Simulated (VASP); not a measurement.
# HC12 in VASP: single point with PBE+D3(BJ)

Aim: the single point of HC12 with PBE+D3(BJ).

All numbers are computed with VASP 6.6.1; they aren't measurements. Logs are shortened: lines on timing, memory, paths and dates and some standing lists are left out, and cuts for length are marked.

### 1 The cell of the first run

The cell holds a slab with vacuum, 13 atoms: a = 4.931 Å, b = 4.010 Å, c = 21.601 Å, α = 90.00°, β = 90.00°, γ = 90.00°.

### 2 Single point, PBE+D3(BJ), collinear spin

File INCAR:

```
PREC     = Accurate       # precision mode
ENCUT    = 520            # plane-wave cutoff, eV
EDIFF    = 1E-6           # SCF threshold, eV
ISMEAR   = 0              # smearing method
SIGMA    = 0.05           # smearing width, eV
LREAL    = F              # projectors in reciprocal space
LASPH    = T              # aspherical terms in the spheres
NELM     = 150            # most SCF steps
ALGO     = Normal         # electronic algorithm
ISIF     = 2              # what is computed and relaxed
LWAVE    = F              # write WAVECAR
LCHARG   = F              # write CHGCAR
ISPIN    = 2              # spin polarisation
MAGMOM   = 0 0 0 0 0 0 0 0 0 0 0 0 1 # initial moments
LORBIT   = 11             # projections on sites
LDIPOL   = T            
IDIPOL   = 3            
DIPOL    = 0.5 0.5 0.300
GGA      = PE             # functional
IVDW     = 12             # dispersion correction
NBANDS   = 40             # bands
```

File KPOINTS:

```
regular mesh
0
Gamma
  6 7 1
```

File POSCAR:

```
HC12
1.0
    4.9311586502      0.0000000000      0.0000000000
    0.0000000000      4.0098697767      0.0000000000
    0.0000000000      0.0000000000     21.6014232414
C H
12 1
Direct
    0.2500000000      0.3776970832      0.1851729840
    0.7500000000      0.3776970832      0.1851729840
    0.0000000000      0.4720802753      0.2130426460
    0.5000000000      0.4720802753      0.2130426460
    0.0000000000      0.6609562027      0.2688143161
    0.5000000000      0.6609562027      0.2688143161
    0.2500000000      0.7503681903      0.2962457608
    0.7500000000      0.7503681903      0.2962457608
    0.2500000000      0.9412921293      0.3552728042
    0.7500000000      0.9412921293      0.3552728042
    0.0000000000      0.0234303656      0.3796705036
    0.5000000000      0.0234303656      0.3796705036
    0.0000000000      0.0234303656      0.5092915924
```

Potentials or basis: VASP PAW PBE potentials, release 64 (C, H).

The run is started by

```bash
$ cat potpaw_PBE.64/C/POTCAR potpaw_PBE.64/H/POTCAR > POTCAR
$ mpirun -np 1 vasp_std > vasp.out
```

OUTCAR:

```text
PREC = Accurate
   ENCUT = 520
   EDIFF = 1E-6
   ISMEAR = 0
   LREAL = F
   LASPH = T
   NELM = 150
   ISIF = 2
   ISPIN = 2
   LORBIT = 11
   GGA = PE
   IVDW = 12
 IVDW          = 12

 ion  position               nearest neighbor table
   1  0.250  0.378  0.185-   3 1.42   4 1.42
   2  0.750  0.378  0.185-   3 1.42   4 1.42
   3  0.000  0.472  0.213-   5 1.42   2 1.42   1 1.42
   4  0.500  0.472  0.213-   6 1.42   2 1.42   1 1.42
   5  0.000  0.661  0.269-   7 1.41   8 1.41   3 1.42
   6  0.500  0.661  0.269-   7 1.41   8 1.41   4 1.42
   7  0.250  0.750  0.296-   5 1.41   6 1.41   9 1.49
   8  0.750  0.750  0.296-   5 1.41   6 1.41  10 1.49
   9  0.250  0.941  0.355-  11 1.38  12 1.38   7 1.49
  10  0.750  0.941  0.355-  11 1.38  12 1.38   8 1.49
  11  0.000  0.023  0.380-   9 1.38  10 1.38
  12  0.500  0.023  0.380-   9 1.38  10 1.38
  13  0.000  0.023  0.509-

  LATTYP: Found a simple orthorhombic cell.
 ALAT       =     4.0098697767
 B/A-ratio  =     1.2297553100
 C/A-ratio  =     5.3870635318

  Lattice vectors:

 A1 = (   0.0000000000,  -4.0098697767,   0.0000000000)
 A2 = (   4.9311586502,   0.0000000000,   0.0000000000)
 A3 = (   0.0000000000,   0.0000000000,  21.6014232414)

Analysis of symmetry for initial positions (statically):
=====================================================================
 Subroutine PRICEL returns:
 Original cell was already a primitive cell.

 Routine SETGRP: Setting up the symmetry group for a
 simple orthorhombic supercell.

 Subroutine GETGRP returns: Found  2 space group operations
 (whereof  2 operations were pure point group operations)
 out of a pool of  8 trial point group operations.

The static configuration has the point symmetry C_1h.

Analysis of symmetry for dynamics (positions and initial velocities):
=====================================================================
 Subroutine PRICEL returns:
 Original cell was already a primitive cell.

 Routine SETGRP: Setting up the symmetry group for a
 simple orthorhombic supercell.

 Subroutine GETGRP returns: Found  2 space group operations
 (whereof  2 operations were pure point group operations)
 out of a pool of  8 trial point group operations.

The dynamic configuration has the point symmetry C_1h.

Analysis of structural, dynamic, and magnetic symmetry:
=====================================================================
 Subroutine PRICEL returns:
 Original cell was already a primitive cell.

 Routine SETGRP: Setting up the symmetry group for a
 simple orthorhombic supercell.

 Subroutine GETGRP returns: Found  2 space group operations
 (whereof  2 operations were pure point group operations)
 out of a pool of  8 trial point group operations.

The overall configuration has the point symmetry C_1h.

 Subroutine INISYM returns: Found  2 space group operations
 (whereof  2 operations are pure point group operations),
 and found     1 'primitive' translations

----------------------------------------------------------------------------------------

                                     Primitive cell

  volume of cell :     427.1315

  direct lattice vectors                    reciprocal lattice vectors
     4.931158650  0.000000000  0.000000000     0.202792096  0.000000000  0.000000000
     0.000000000  4.009869777  0.000000000     0.000000000  0.249384657  0.000000000
     0.000000000  0.000000000 21.601423241     0.000000000  0.000000000  0.046293246

  length of vectors
     4.931158650  4.009869777 21.601423241     0.202792096  0.249384657  0.046293246

  position of ions in fractional coordinates (direct lattice)
     0.250000000  0.377697083  0.185172984
     0.750000000  0.377697083  0.185172984
     0.000000000  0.472080275  0.213042646
     0.500000000  0.472080275  0.213042646
[... 88 lines left out ...]
   EDIFF  = 0.1E-05   stopping-criterion for ELM
   LREAL  =      F    real-space projection
   EDIFFG = 0.1E-04   stopping-criterion for IOM
   NSW    =      0    number of steps for IOM
   IBRION =     -1    ionic relax: 0-MD 1-quasi-New 2-CG
   NFREE  =      0    steps in history (QN), initial steepest desc. (CG)
   ISIF   =      2    stress and relaxation
   ISYM   =      2    0-nonsym 1-usesym 2-fastsym
   POTIM  = 0.5000    time-step for ionic-motion
   TEBEG  =    0.0;   TEEND  =   0.0 temperature during run
   PSTRESS=    0.0 pullay stress
   NELECT =      49.0000    total number of electrons
   NUPDOWN=      -1.0000    fix difference up-down
   EMIN   =  10.00;   EMAX   =-10.00  energy-range for DOS
   EFERMI =   0.00;   METHOD = LEGACY
   ISMEAR =     0;   SIGMA  =   0.05  broadening in eV -4-tet -1-fermi 0-gaus
   EFERMI_NEDOS =   21; number of points for ismear=-14 and -15
   IALGO  =     38    algorithm
   IMIX   =      4    mixing-type and parameters
     AMIX     =   0.40;   BMIX     =  1.00
     AMIX_MAG =   1.60;   BMIX_MAG =  1.00
  volume/ion in A,a.u.               =      32.86       221.73
  Fermi-wavevector in a.u.,A,eV,Ry     =   0.795462  1.503206  8.609228  0.632760
  Thomas-Fermi vector in A             =   1.901795
   LORBIT       =     11    0 simple, 1 ext, 2 COOP (PROOUT), +10 PAW based schemes
   GGA     = PE    functional components
   LHFCALC =     F    Hartree Fock is set to
   AEXX    =    0.0000 exact exchange contribution
   IVDW    =    12    specifies the selected vdW correction
   LEPSILON=     F    determine dielectric tensor
   LRPA    =     F    only Hartree local field effects (RPA)
 spin polarized calculation
 Gauss-broadening in eV      SIGMA  =   0.05
  energy-cutoff  :      520.00
  volume of cell :      427.13
 maximum number of plane-waves:     11558
 NGX is ok and might be reduce to    40

 dipolmoment           0.000000      0.000000      0.161979 electrons x Angstroem

 number of electron      49.0000007 magnetization       2.9999816

 dipolmoment           0.000000      0.000000     -0.012621 electrons x Angstroem

 Free energy of the ion-electron system (eV)
  ---------------------------------------------------
  ext. energy  EPLUGINS =         0.00000000
  ---------------------------------------------------
  free energy    TOTEN  =       -99.92081507 eV

  energy without entropy =      -99.91986850  energy(sigma->0) =      -99.92034179

 E-fermi :  -2.4792     XC(G=0):  -3.5135

 val. band max:       -2.4854229762   @ k =   0.0000   0.0000   0.0000
 cond. band min:      -2.4571026338   @ k =   0.0000   0.0000   0.0000
 fundamental gap:      0.0283203425
 Fermi energy:        -2.4792140531

 spin component 1

 k-point     1 :       0.0000    0.0000    0.0000
  band No.  band energies     occupation
      1     -21.6156      1.00000
      2     -20.0080      1.00000
      3     -17.6609      1.00000
      4     -17.4606      1.00000
      5     -17.3209      1.00000
      6     -15.8330      1.00000
[... 613 lines left out ...]
     35       4.7136      0.00000
     36       4.8694      0.00000
 Fermi energy:        -2.4792140531

 spin component 2

 k-point     1 :       0.0000    0.0000    0.0000
  band No.  band energies     occupation
      1     -21.5195      1.00000
      2     -19.8364      1.00000
      3     -17.4328      1.00000
      4     -17.3278      1.00000
      5     -17.2817      1.00000
      6     -15.7535      1.00000
[... 613 lines left out ...]
     35       5.0034      0.00000
     36       5.3398      0.00000
 [bands above 36 left out]

------------------------ aborting loop because EDIFF is reached ----------------------------------------

 vacuum level on the upper side and lower side of the slab       (xc-potential included)        -0.057         0.056

 Edisp (eV)   -1.32142

 E8    (eV) :    -0.3915

  FORCE on cell =-STRESS in cart. coord.  units (eV):
  Direction    XX          YY          ZZ          XY          YZ          ZX
  --------------------------------------------------------------------------------------
  -------------------------------------------------------------------------------------
  Total       1.79515    -1.35096    -3.16468     0.00000    -1.29311     0.00000
  in kB       6.73364    -5.06747   -11.87078     0.00000    -4.85049     0.00000
  external pressure =       -3.40 kB  Pullay stress =        0.00 kB

 VOLUME and BASIS-vectors are now :
 -----------------------------------------------------------------------------
  energy-cutoff  :      520.00
  volume of cell :      427.13
      direct lattice vectors                 reciprocal lattice vectors
     4.931158650  0.000000000  0.000000000     0.202792096  0.000000000  0.000000000
     0.000000000  4.009869777  0.000000000     0.000000000  0.249384657  0.000000000
     0.000000000  0.000000000 21.601423241     0.000000000  0.000000000  0.046293246

 POSITION                                       TOTAL-FORCE (eV/Angst)
 -----------------------------------------------------------------------------------
      1.23279      1.51452      4.00000         0.029431      1.372367      2.210700
      3.69837      1.51452      4.00000        -0.029431      1.372367      2.210700
      0.00000      1.89298      4.60202         0.000000     -1.821618     -3.041736
      2.46558      1.89298      4.60202         0.000000     -1.894953     -3.159548
      0.00000      2.65035      5.80677         0.000000      0.397060      0.881965
      2.46558      2.65035      5.80677         0.000000      0.482373      1.029552
      1.23279      3.00888      6.39933        -0.002943      0.336308      0.405758
      3.69837      3.00888      6.39933         0.002943      0.336308      0.405758
      1.23279      3.77446      7.67440         0.110116     -0.102168     -0.220974
      3.69837      3.77446      7.67440        -0.110116     -0.102168     -0.220974
      0.00000      0.09395      8.20142         0.000000     -0.181183      0.209421
      2.46558      0.09395      8.20142         0.000000     -0.223459     -0.350098
      0.00000      0.09395     11.00142         0.000000      0.028768     -0.360523
 -----------------------------------------------------------------------------------
    total drift:                                0.000000     -0.000054     -0.000318

  FREE ENERGIE OF THE ION-ELECTRON SYSTEM (eV)
  ---------------------------------------------------
  free  energy   TOTEN  =      -101.2422390138 eV

  energy  without entropy=     -101.2412924413  energy(sigma->0) =     -101.24176573

 vacuum level on the upper side and lower side of the slab         2.340         2.457

 total charge

# of ion       s       p       d       tot
------------------------------------------
    1        0.864   1.574   0.000   2.438
    2        0.864   1.574   0.000   2.438
    3        0.861   1.767   0.000   2.628
    4        0.862   1.765   0.000   2.627
    5        0.865   1.792   0.000   2.657
    6        0.867   1.789   0.000   2.656
    7        0.860   1.750   0.000   2.610
    8        0.860   1.750   0.000   2.610
    9        0.865   1.786   0.000   2.651
   10        0.865   1.786   0.000   2.651
   11        0.886   1.625   0.000   2.510
   12        0.889   1.623   0.000   2.512
   13        0.371   0.000   0.000   0.371
--------------------------------------------------
tot         10.778  20.580   0.000  31.357

 magnetization (x)

# of ion       s       p       d       tot
------------------------------------------
    1        0.102   0.537   0.000   0.639
    2        0.102   0.537   0.000   0.639
    3        0.003  -0.027   0.000  -0.024
    4        0.002  -0.031   0.000  -0.029
    5        0.016   0.094   0.000   0.110
    6        0.010   0.071   0.000   0.080
    7       -0.002  -0.052   0.000  -0.054
    8       -0.002  -0.052   0.000  -0.054
    9        0.005   0.039   0.000   0.044
   10        0.005   0.039   0.000   0.044
   11       -0.061  -0.474   0.000  -0.536
   12        0.055   0.276   0.000   0.331
   13        0.362  -0.000   0.000   0.362
--------------------------------------------------
tot          0.597   0.955   0.000   1.552
```

It took 47 min on 1 thread of Oxide Virtual Turin-like, shared host; peak memory 0.82 GiB.

Results:

```
Free energy                                           : -101.2422 eV
Largest force                                         : 3.684 eV/Å
Band gap on the k mesh                                : 0.03 eV
Net moment                                            : 3.00 μB per cell
Site moments                                          : C +0.64, -0.02, -0.03, +0.11, +0.08, -0.05, +0.04, -0.54, +0.33 (each value once); H +0.36 μB
Valence electrons inside the program's atomic spheres : C 2.44, 2.63, 2.66, 2.61, 2.65, 2.51 (each value once); H 0.37
Dispersion energy per atom                            : -0.102 eV
```

Forces on the atoms (eV/Å):
```
C    0.029  1.372  2.211
C   -0.029  1.372  2.211
C    0.000 -1.822 -3.042
C    0.000 -1.895 -3.160
C    0.000  0.397  0.882
C    0.000  0.482  1.030
C   -0.003  0.336  0.406
C    0.003  0.336  0.406
C    0.110 -0.102 -0.221
C   -0.110 -0.102 -0.221
C    0.000 -0.181  0.209
C    0.000 -0.223 -0.350
H    0.000  0.029 -0.361
```

Levels at points of the mesh, in eV from the valence-band top:
Spin up:
```
           k point  band 24  band 25  band 26  band 27  band 28  band 29
(0.00, 0.00, 0.00)    -1.91    -1.54    -0.30     0.63     0.72     1.85
(0.50, 0.00, 0.00)    -2.35    -2.35    -1.70     0.71     2.31     2.46
```
Spin down:
```
           k point  band 20  band 21  band 22  band 23  band 24  band 25  band 26  band 27
(0.00, 0.00, 0.00)    -2.14    -1.99    -1.97     0.00     0.03     0.37     0.64     1.26
(0.50, 0.00, 0.00)    -3.96    -2.39    -2.29    -1.81     0.38     0.45     0.54     2.38
```
